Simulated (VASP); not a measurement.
# LiSb3 (Pm-3m) in VASP: single point with LDA

Aim: the single point of LiSb3 with LDA.

Everything below comes from runs of VASP 6.6.1. Logs are shortened: lines on timing, memory, paths and dates and some standing lists are left out, and cuts for length are marked.

### 1 The cell of the first run

It takes space group Pm-3m (No. 221, cubic). Conventional cell: a = 4.681 Å, b = 4.681 Å, c = 4.681 Å, α = 90.00°, β = 90.00°, γ = 90.00°. Within 4.4 Å of Li (site symmetry m-3m) lie 12 Sb at 3.31 Å. Sb (site symmetry 4/mmm) has 4 Li at 3.31 Å and 8 Sb at 3.31 Å within 4.4 Å.

### 2 Single point, LDA

File INCAR:

```
SYSTEM = LiSb3
PREC = Accurate
ENCUT = 750
EDIFF = 1E-6
ISMEAR = 1
SIGMA = 0.05
LREAL = .FALSE.
LASPH = .TRUE.
NELM = 120
ALGO = Normal
ISIF = 2
LWAVE = .FALSE.
LCHARG = .FALSE.
NBANDS = 17
GGA_COMPAT = .FALSE.
```

File KPOINTS:

```
regular mesh
0
G
  4 4 4
  0 0 0
```

File POSCAR:

```
LiSb3
1.0
    4.6810210000      0.0000000000      0.0000000000
    0.0000000000      4.6810210000      0.0000000000
    0.0000000000      0.0000000000      4.6810210000
Li Sb
1 3
Direct
    0.0000000000      0.0000000000      0.0000000000
    0.5000000000      0.0000000000      0.5000000000
    0.0000000000      0.5000000000      0.5000000000
    0.5000000000      0.5000000000      0.0000000000
```

Potentials or basis: VASP PAW LDA potentials, release 64 (Li_sv, Sb).

Launch:

```console
cat potpaw_LDA.64/Li_sv/POTCAR potpaw_LDA.64/Sb/POTCAR > POTCAR
mpirun -np 1 vasp_std > vasp.out
```

OUTCAR:

```text
SYSTEM = LiSb3
   PREC = Accurate
   ENCUT = 750
   EDIFF = 1E-6
   ISMEAR = 1
   LREAL = .FALSE.
   LASPH = .TRUE.
   NELM = 120
   ISIF = 2

 ion  position               nearest neighbor table
   1  0.000  0.000  0.000-
   2  0.500  0.000  0.500-   3 3.31   4 3.31   4 3.31   3 3.31   4 3.31   4 3.31   3 3.31   3 3.31

   3  0.000  0.500  0.500-   2 3.31   4 3.31   4 3.31   2 3.31   2 3.31   4 3.31   4 3.31   2 3.31

   4  0.500  0.500  0.000-   2 3.31   3 3.31   2 3.31   3 3.31   2 3.31   2 3.31   3 3.31   3 3.31

  LATTYP: Found a simple cubic cell.
 ALAT       =     4.6810210000

  Lattice vectors:

 A1 = (   4.6810210000,   0.0000000000,   0.0000000000)
 A2 = (   0.0000000000,   4.6810210000,   0.0000000000)
 A3 = (   0.0000000000,   0.0000000000,   4.6810210000)

Analysis of symmetry for initial positions (statically):
=====================================================================
 Subroutine PRICEL returns:
 Original cell was already a primitive cell.

 Routine SETGRP: Setting up the symmetry group for a
 simple cubic supercell.

 Subroutine GETGRP returns: Found 48 space group operations
 (whereof 48 operations were pure point group operations)
 out of a pool of 48 trial point group operations.

The static configuration has the point symmetry O_h .

Analysis of symmetry for dynamics (positions and initial velocities):
=====================================================================
 Subroutine PRICEL returns:
 Original cell was already a primitive cell.

 Routine SETGRP: Setting up the symmetry group for a
 simple cubic supercell.

 Subroutine GETGRP returns: Found 48 space group operations
 (whereof 48 operations were pure point group operations)
 out of a pool of 48 trial point group operations.

The dynamic configuration has the point symmetry O_h .

 Subroutine INISYM returns: Found 48 space group operations
 (whereof 48 operations are pure point group operations),
 and found     1 'primitive' translations

----------------------------------------------------------------------------------------

                                     Primitive cell

  volume of cell :     102.5703

  direct lattice vectors                    reciprocal lattice vectors
     4.681021000  0.000000000  0.000000000     0.213628608  0.000000000  0.000000000
     0.000000000  4.681021000  0.000000000     0.000000000  0.213628608  0.000000000
     0.000000000  0.000000000  4.681021000     0.000000000  0.000000000  0.213628608

  length of vectors
[... 75 lines left out ...]
   IBRION =     -1    ionic relax: 0-MD 1-quasi-New 2-CG
   NFREE  =      0    steps in history (QN), initial steepest desc. (CG)
   ISIF   =      2    stress and relaxation
   ISYM   =      2    0-nonsym 1-usesym 2-fastsym
   POTIM  = 0.5000    time-step for ionic-motion
   TEBEG  =    0.0;   TEEND  =   0.0 temperature during run
   PSTRESS=    0.0 pullay stress
   NELECT =      18.0000    total number of electrons
   NUPDOWN=      -1.0000    fix difference up-down
   EMIN   =  10.00;   EMAX   =-10.00  energy-range for DOS
   EFERMI =   0.00;   METHOD = LEGACY
   ISMEAR =     1;   SIGMA  =   0.05  broadening in eV -4-tet -1-fermi 0-gaus
   EFERMI_NEDOS =   21; number of points for ismear=-14 and -15
   IALGO  =     38    algorithm
   IMIX   =      4    mixing-type and parameters
     AMIX     =   0.40;   BMIX     =  1.00
     AMIX_MAG =   1.60;   BMIX_MAG =  1.00
  volume/ion in A,a.u.               =      25.64       173.04
  Fermi-wavevector in a.u.,A,eV,Ry     =   0.916555  1.732037 11.429882  0.840073
  Thomas-Fermi vector in A             =   2.041423
   LORBIT       =      0    0 simple, 1 ext, 2 COOP (PROOUT), +10 PAW based schemes
   GGA     = CA    functional components
   LHFCALC =     F    Hartree Fock is set to
   AEXX    =    0.0000 exact exchange contribution
   IVDW    =     0    specifies the selected vdW correction
   LEPSILON=     F    determine dielectric tensor
   LRPA    =     F    only Hartree local field effects (RPA)
 non-spin polarized calculation
 Methfessel and Paxton  Order N= 1 SIGMA  =   0.05
  energy-cutoff  :      750.00
  volume of cell :      102.57
 maximum number of plane-waves:      4828
 NGX is ok and might be reduce to    42

 number of electron      17.9999994 magnetization

 Free energy of the ion-electron system (eV)
  ---------------------------------------------------
  ext. energy  EPLUGINS =         0.00000000
  ---------------------------------------------------
  free energy    TOTEN  =       -16.60895928 eV

  energy without entropy =      -16.60705335  energy(sigma->0) =      -16.60832397

 E-fermi :   6.5917     XC(G=0):  -9.6444

 val. band max:        6.5870524554   @ k =   0.2500   0.0000   0.0000
 cond. band min:       6.7362257433   @ k =   0.5000   0.2500   0.2500
 fundamental gap:      0.1491732879
 Fermi energy:         6.5916885180

 k-point     1 :       0.0000    0.0000    0.0000
  band No.  band energies     occupation
      1     -39.6812      2.00000
      2      -5.5081      2.00000
      3      -0.5825      2.00000
      4      -0.5825      2.00000
      5       2.5975      2.00000
      6       2.5975      2.00000
[... 177 lines left out ...]
      4      -2.3414      2.00000
      5       0.6846      2.00000
      6       2.1645      2.00000
[... 9 lines left out ...]
     16      14.7626      0.00000
     17      14.7626      0.00000

------------------------ aborting loop because EDIFF is reached ----------------------------------------

  FORCE on cell =-STRESS in cart. coord.  units (eV):
  Direction    XX          YY          ZZ          XY          YZ          ZX
  --------------------------------------------------------------------------------------
  -------------------------------------------------------------------------------------
  Total       -2.1471115     -2.1471115     -2.1471115      0.0000000     -0.0000000      0.0000000
  in kB      -33.5384825    -33.5384825    -33.5384825      0.0000000     -0.0000000      0.0000000
  external PRESSURE =     -33.5384825 kB  Pullay stress =       0.0000000 kB

 VOLUME and BASIS-vectors are now :
 -----------------------------------------------------------------------------
  energy-cutoff  :      750.00
  volume of cell :      102.57
      direct lattice vectors                 reciprocal lattice vectors
     4.681021000  0.000000000  0.000000000     0.213628608  0.000000000  0.000000000
     0.000000000  4.681021000  0.000000000     0.000000000  0.213628608  0.000000000
     0.000000000  0.000000000  4.681021000     0.000000000  0.000000000  0.213628608

 POSITION                                       TOTAL-FORCE (eV/Angst)
 -----------------------------------------------------------------------------------
      0.00000      0.00000      0.00000         0.000000      0.000000      0.000000
      2.34051      0.00000      2.34051         0.000000      0.000000      0.000000
      0.00000      2.34051      2.34051         0.000000      0.000000      0.000000
      2.34051      2.34051      0.00000         0.000000      0.000000      0.000000
 -----------------------------------------------------------------------------------
    total drift:                               -0.000000     -0.000000      0.000000

  FREE ENERGIE OF THE ION-ELECTRON SYSTEM (eV)
  ---------------------------------------------------
  free  energy   TOTEN  =       -16.6089592784 eV

  energy  without entropy=      -16.6070533502  energy(sigma->0) =      -16.60832397
```

stdout:

```text
POSCAR found type information on POSCAR LiSb
 POSCAR found :  2 types and       4 ions
 scaLAPACK will be used
 LDA part: xc-table for (Slater(with rela. corr.)+CA(PZ))
 , standard interpolation
 POSCAR, INCAR and KPOINTS ok, starting setup
 FFT: planning ... GRIDC
 FFT: planning ... GRID_SOFT
 FFT: planning ... GRID
 WAVECAR not read
 entering main loop
```

Wall time 16 s (1 thread of Intel Xeon 8481C, shared host); peak memory 0.22 GiB.

Results:

* Free energy: -16.6090 eV
* Pressure: -3.4 GPa
* Band gap on the k mesh: zero (bands 9 and 10 overlap by 2.30 eV)

Caveat: the cell stands under tension; spin-orbit coupling is left out, which moves the levels of the heavy elements.

The gap in the log of VASP goes by the Fermi energy; the results here count the filled bands.